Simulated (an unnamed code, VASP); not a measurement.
## Two plane-wave programs on SnO2

```xyz
3
Lattice="1.6171 0.9336 4.9446 -1.6171 0.9336 4.9446 0.0000 -1.8673 4.9446" Properties=species:S:1:pos:R:3 pbc="T T T"
Sn    0.0000    0.0000    7.4169
O     0.0000    0.0000    3.5181
O     0.0000    0.0000   11.3157
```

Change from the starting cell: strain +0.0300 x Voigt [0, 0, 1, 0, 0, 0], atoms carried along.

Alike in both runs: task single point; functional PBEsol; k mesh 12 × 12 × 12; occupations gaussian, width 0.05 eV; no spin polarisation.

```csv
,VASP,unnamed code
version,VASP 6.6.1,unnamed code
potentials or method,"VASP PAW PBE potentials, release 64 (Sn_d, O)","scalar-relativistic, plane waves, PAW"
plane-wave cutoff (eV),520,420
valence electrons in the cell,26,26
```

```tsv
	VASP	unnamed code	unnamed code less VASP
gap on the k mesh at the Fermi level (eV)	1.87	1.89	+0.022
least direct gap on the mesh (eV)	1.99	2.00	+0.017
pressure (GPa)	-6.8	-7.2	-0.48
traceless stress, the component that is largest in VASP (GPa)	0.45	0.77	+0.313
rms of the force components (eV/Å)	0.340	0.363	+0.0226
```

VASP's potentials were made for PBE, not for PBEsol. Atom by atom the forces differ by 0.023 eV/Å (rms over components).

Run times:

- unnamed code: 13 s of wall time on 1 thread (processor not recorded), started by `dft run input.yaml --threads 1 --pin off --max-ram 1228MiB --backend cpu --events-out ev --progress --plain --runs-dir out`.

Each time is that of a single run on a host shared with other jobs, which can slow it. A run may also have computed things that aren't shown. The unnamed code was a development build. These times show the scale of the cost.
